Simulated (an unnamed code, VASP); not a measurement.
## Two plane-wave programs on SnO2

The input INCAR:

```
PREC = Accurate
ENCUT = 520
EDIFF = 1E-6
ISMEAR = 0
SIGMA = 0.01
LREAL = F
LASPH = T
NELM = 120
ALGO = Normal
ISIF = 2
LWAVE = F
LCHARG = F
LDIPOL = T
IDIPOL = 3
DIPOL = 0.5 0.5 0.312
GGA = PE
NBANDS = 20
GGA_COMPAT = F
NELMDL = -8
```

Contents of KPOINTS:

```
regular mesh
0
Gamma
  2 2 1
```

File POSCAR:

```
SnO2
1.0
    3.0620983143      0.0000000000      0.0000000000
   -1.5310491572      2.6518549290      0.0000000000
    0.0000000000      0.0000000000     28.8864204808
Sn O
1 2
Direct
    0.3333333333      0.6666666667      0.3115650832
    0.6666666667      0.3333333333      0.3533667837
    0.6666666667      0.3333333333      0.2697633827
```

Input for the unnamed code:

```yaml
crystal:
  lattice:
    - [3.0620983143, 0.0, 0.0]
    - [-1.5310491572, 2.651854929, 0.0]
    - [0.0, 0.0, 28.8864204808]
  atoms:
    - { symbol: Sn, position: [0.3333333333, 0.6666666667, 0.3115650832] }
    - { symbol: O, position: [0.6666666667, 0.3333333333, 0.3533667837] }
    - { symbol: O, position: [0.6666666667, 0.3333333333, 0.2697633827] }
  periodic: [true, true, false]
kpoints:
  mp_grid: { grid: [2, 2, 1] }
hamiltonian:
  xc: pbe
scf:
  occupations: { method: fixed }
  n_extra_bands: 4
output:
  forces: true
  stress: true
  eigenvalues: true
```

Alike in both runs: task single point; functional PBE; k mesh 2 × 2 × 1; no spin polarisation.

```csv
,VASP,unnamed code
version,VASP 6.6.1,unnamed code
potentials or method,"VASP PAW PBE potentials, release 64 (Sn_d, O)",plane waves
plane-wave cutoff (eV),520,420
occupations,"gaussian, width 0.01 eV",fixed
valence electrons in the cell,26,26
```

```tsv
	VASP	unnamed code	unnamed code less VASP
gap on the k mesh at the Fermi level (eV)	0.58	0.61	+0.035
rms of the force components (eV/Å)	0.489	0.454	-0.0353
```

Atom by atom the forces differ by 0.035 eV/Å (rms over components).

The k mesh is coarse, so the values compare programs but aren't converged.

Cost of the runs:

|  | unnamed code | VASP |
| --- | --- | --- |
| wall time | 0.67 s | not given |
| run on | 4 threads | 1 core |
| processor | Arm Neoverse V1 | Intel Xeon Platinum 8375C (Ice Lake) |
| launch command | `dft run input.yaml --threads 4 --pin off --max-ram 4608MiB --backend cpu --events-out ev --progress --plain --runs-dir out` | `mpirun -np 1 vasp_std > vasp.out` |

Each time is that of a single run on a shared host, so it is rough. A time includes anything else that the run computed. The unnamed code was a development build. These times show the scale of the cost.
